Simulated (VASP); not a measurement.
A run of VASP 6.6.1 is set up as follows.

File INCAR:

```
SYSTEM = Al2O3
ALGO = Normal
EDIFF = 1E-6
ENCUT = 600
GGA = PE
GGA_COMPAT = .FALSE.
ISIF = 2
ISMEAR = 0
IVDW = 12
LASPH = .TRUE.
LCHARG = .FALSE.
LREAL = .FALSE.
LWAVE = .FALSE.
NBANDS = 35
NELM = 120
PREC = Accurate
SIGMA = 0.02
```

The input KPOINTS:

```
k-points
0
G
  6 6 6
  0 0 0
```

The input POSCAR:

```
Al2O3
1.0
    2.3894869758      1.3795709320      4.3451838781
   -2.3894869758      1.3795709320      4.3451838781
    0.0000000000     -2.7591419141      4.3451838623
Al O
4 6
Direct
    0.3520764427      0.3520764427      0.3520764427
    0.1479235573      0.1479235573      0.1479235573
    0.6479235573      0.6479235573      0.6479235573
    0.8520764427      0.8520764427      0.8520764427
    0.5563832588      0.9436167412      0.2500000000
    0.2500000000      0.5563832588      0.9436167412
    0.9436167412      0.2500000000      0.5563832588
    0.4436167412      0.0563832588      0.7500000000
    0.7500000000      0.4436167412      0.0563832588
    0.0563832588      0.7500000000      0.4436167412
```

Potentials or basis: VASP PAW PBE potentials, release 64 (Al, O).

Run with:

```bash
$ cat potpaw_PBE.64/Al/POTCAR potpaw_PBE.64/O/POTCAR > POTCAR
$ mpirun -np 1 vasp_std > vasp.out
```

(1) Predict the dispersion energy per atom.

(2) What does it give for the band gap on the k mesh?

(3) Predict the pressure.

(4) Predict the largest force.

## Answers

(1) -0.234 eV.

(2) 6.08 eV.

(3) -0.4 GPa.

(4) 0.008 eV/Å.

Time and hardware: the PBE+D3(BJ) single point behind this (10 atoms in its input) needed 1.9 min (wall time) on one MPI rank of Intel Xeon 8481C. The host was shared with other jobs, which can slow a run.
